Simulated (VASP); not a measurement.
# CdTe (CdTe (110), 4 layers) in VASP: notebook, part 2 of 2

VASP 6.6.1. The steps go on from the part before.

## Step 5: Single point, PBE

INCAR reads:

```
SYSTEM = CdTe
PREC = Accurate
ENCUT = 520
EDIFF = 1E-7
ISMEAR = -1
SIGMA = 0.02
LREAL = .False.
LASPH = .True.
NELM = 100
ALGO = Normal
ISIF = 2
LWAVE = .False.
LCHARG = .True.
LDIPOL = .True.
IDIPOL = 3
DIPOL = 0.5 0.5 0.500
GGA = PE
LELF = .True.
LVHAR = .True.
LVACPOTAV = .True.
NBANDS = 46
```

KPOINTS reads:

```
Automatic mesh
0
Gamma
  6 4 1
  0 0 0
```

POSCAR reads:

```
CdTe
1.0
    4.6780529360      0.0000000000      0.0000000000
    0.0000000000      6.6157659075      0.0000000000
    0.0000000000      0.0000000000     23.0171000000
Cd Te
4 4
Direct
    0.0000000000      0.8750000000      0.3475681254
    0.5000000000      0.3750000000      0.4491893747
    0.0000000000      0.8750000000      0.5508106247
    0.5000000000      0.3750000000      0.6524318746
    0.5000000000      0.6250000000      0.3475681254
    0.0000000000      0.1250000000      0.4491893747
    0.5000000000      0.6250000000      0.5508106247
    0.0000000000      0.1250000000      0.6524318746
```

Potentials or basis: VASP PAW PBE potentials, release 64 (Cd, Te).

On the command line:

```sh
$ cat potpaw_PBE.64/Cd/POTCAR potpaw_PBE.64/Te/POTCAR > POTCAR
$ mpirun -np 1 vasp_std > vasp.out
```

OUTCAR:

```text
SYSTEM = CdTe
   PREC = Accurate
   ENCUT = 520
   EDIFF = 1E-7
   ISMEAR = -1
   LREAL = .False.
   LASPH = .True.
   NELM = 100
   ISIF = 2
   GGA = PE

 ion  position               nearest neighbor table
   1  0.000  0.875  0.348-   6 2.86   5 2.86   5 2.86
   2  0.500  0.375  0.449-   5 2.86   6 2.86   6 2.86   7 2.86
   3  0.000  0.875  0.551-   7 2.86   7 2.86   8 2.86   6 2.86
   4  0.500  0.375  0.652-   8 2.86   8 2.86   7 2.86
   5  0.500  0.625  0.348-   2 2.86   1 2.86   1 2.86
   6  0.000  0.125  0.449-   1 2.86   2 2.86   2 2.86   3 2.86
   7  0.500  0.625  0.551-   3 2.86   3 2.86   4 2.86   2 2.86
   8  0.000  0.125  0.652-   4 2.86   4 2.86   3 2.86

  LATTYP: Found a simple orthorhombic cell.
 ALAT       =     4.6780529360
 B/A-ratio  =     1.4142135624
 C/A-ratio  =     4.9202307701

  Lattice vectors:

 A1 = (   4.6780529360,   0.0000000000,   0.0000000000)
 A2 = (   0.0000000000,   6.6157659075,   0.0000000000)
 A3 = (   0.0000000000,   0.0000000000,  23.0171000000)

Analysis of symmetry for initial positions (statically):
=====================================================================
 Subroutine PRICEL returns:
 Original cell was already a primitive cell.

 Routine SETGRP: Setting up the symmetry group for a
 simple orthorhombic supercell.

 Subroutine GETGRP returns: Found  4 space group operations
 (whereof  2 operations were pure point group operations)
 out of a pool of  8 trial point group operations.

The static configuration has the point symmetry C_1h.
 The point group associated with its full space group is C_2v.

Analysis of symmetry for dynamics (positions and initial velocities):
=====================================================================
 Subroutine PRICEL returns:
 Original cell was already a primitive cell.

 Routine SETGRP: Setting up the symmetry group for a
 simple orthorhombic supercell.

 Subroutine GETGRP returns: Found  4 space group operations
 (whereof  2 operations were pure point group operations)
 out of a pool of  8 trial point group operations.

The dynamic configuration has the point symmetry C_1h.
 The point group associated with its full space group is C_2v.

[... 128 lines left out ...]
 non-spin polarized calculation
  energy-cutoff  :      520.00
  volume of cell :      712.35
 maximum number of plane-waves:     19230
 NGX is ok and might be reduce to    36
   NGX = 17   NGY = 25   NGZ = 85

 dipolmoment           0.000000      0.000000     -0.000000 electrons x Angstroem

 number of electron      71.9999981 magnetization

 dipolmoment           0.000000      0.000000      0.000000 electrons x Angstroem

 Free energy of the ion-electron system (eV)
  ---------------------------------------------------
  ext. energy  EPLUGINS =         0.00000000
  ---------------------------------------------------
  free energy    TOTEN  =       -17.64015322 eV

  energy without entropy =      -17.64015322  energy(sigma->0) =      -17.64015322

 E-fermi :  -1.8122     XC(G=0):  -3.9393

 val. band max:       -2.2250341199   @ k =   0.0000   0.0000   0.0000
 cond. band min:      -1.4050447414   @ k =   0.0000   0.0000   0.0000
 fundamental gap:      0.8199893785
 Fermi energy:        -1.8121991900

 k-point     1 :       0.0000    0.0000    0.0000
  band No.  band energies     occupation
      1     -12.9372      2.00000
      2     -12.7033      2.00000
      3     -12.2650      2.00000
      4     -12.2537      2.00000
      5     -10.3258      2.00000
      6     -10.3207      2.00000
[... 577 lines left out ...]
     45       3.0550      0.00000
     46       3.0550      0.00000

------------------------ aborting loop because EDIFF is reached ----------------------------------------

  FORCE on cell =-STRESS in cart. coord.  units (eV):
  Direction    XX          YY          ZZ          XY          YZ          ZX
  --------------------------------------------------------------------------------------
  -------------------------------------------------------------------------------------
  Total       -1.9034680     -1.5845199     -0.0563994      0.0000000      0.0000000      0.0000000
  in kB       -4.2811486     -3.5637925     -0.1268497      0.0000000      0.0000000      0.0000000
  external PRESSURE =      -2.6572636 kB  Pullay stress =       0.0000000 kB

 VOLUME and BASIS-vectors are now :
 -----------------------------------------------------------------------------
  energy-cutoff  :      520.00
  volume of cell :      712.35
      direct lattice vectors                 reciprocal lattice vectors
     4.678052936  0.000000000  0.000000000     0.213764148  0.000000000  0.000000000
     0.000000000  6.615765908  0.000000000     0.000000000  0.151154079  0.000000000
     0.000000000  0.000000000 23.017100000     0.000000000  0.000000000  0.043445960

 POSITION                                       TOTAL-FORCE (eV/Angst)
 -----------------------------------------------------------------------------------
      0.00000      5.78880      8.00001         0.000000     -0.660213      0.718818
      2.33903      2.48091     10.33904         0.000000      0.065470     -0.059875
      0.00000      5.78880     12.67806         0.000000      0.065470      0.059875
      2.33903      2.48091     15.01709         0.000000     -0.660213     -0.718818
      2.33903      4.13485      8.00001         0.000000      0.302659     -0.594386
      0.00000      0.82697     10.33904         0.000000      0.292084     -0.293469
      2.33903      4.13485     12.67806         0.000000      0.292084      0.293469
      0.00000      0.82697     15.01709         0.000000      0.302659      0.594386
 -----------------------------------------------------------------------------------
    total drift:                                0.000000      0.000701      0.000018

  FREE ENERGIE OF THE ION-ELECTRON SYSTEM (eV)
  ---------------------------------------------------
  free  energy   TOTEN  =       -17.6401532207 eV

  energy  without entropy=      -17.6401532206  energy(sigma->0) =      -17.64015322

 vacuum level on the upper side and lower side of the slab         2.732         2.732
```

Wall time 19 min (1 thread of Intel Xeon Platinum 8488C (Sapphire Rapids), shared host); peak memory 0.85 GiB.

Results:

* Free energy: -17.6402 eV
* Largest force: 0.976 eV/Å
* Band gap on the k mesh: 0.82 eV, direct

Forces on the atoms (eV/Å):
```
Cd   0.000 -0.660  0.719
Cd   0.000  0.065 -0.060
Cd   0.000  0.065  0.060
Cd   0.000 -0.660 -0.719
Te   0.000  0.303 -0.594
Te   0.000  0.292 -0.293
Te   0.000  0.292  0.293
Te   0.000  0.303  0.594
```

Levels at points of the mesh, in eV from the valence-band top:
| k point | band 33 | band 34 | band 35 | band 36 | band 37 | band 38 | band 39 | band 40 |
| --- | --- | --- | --- | --- | --- | --- | --- | --- |
| (0.00, 0.00, 0.00) | -0.39 | -0.25 | -0.24 | 0.00 | 0.82 | 1.72 | 2.85 | 2.90 |
| (0.50, 0.00, 0.00) | -1.25 | -1.25 | -0.37 | -0.37 | 1.86 | 1.86 | 3.11 | 3.11 |
| (0.00, 0.50, 0.00) | -0.47 | -0.47 | -0.31 | -0.31 | 1.51 | 1.51 | 2.54 | 2.54 |
| (0.50, 0.50, 0.00) | -0.87 | -0.87 | -0.45 | -0.45 | 1.56 | 1.56 | 3.22 | 3.22 |

Caveat: spin-orbit coupling is left out, which moves the levels of the heavy elements.
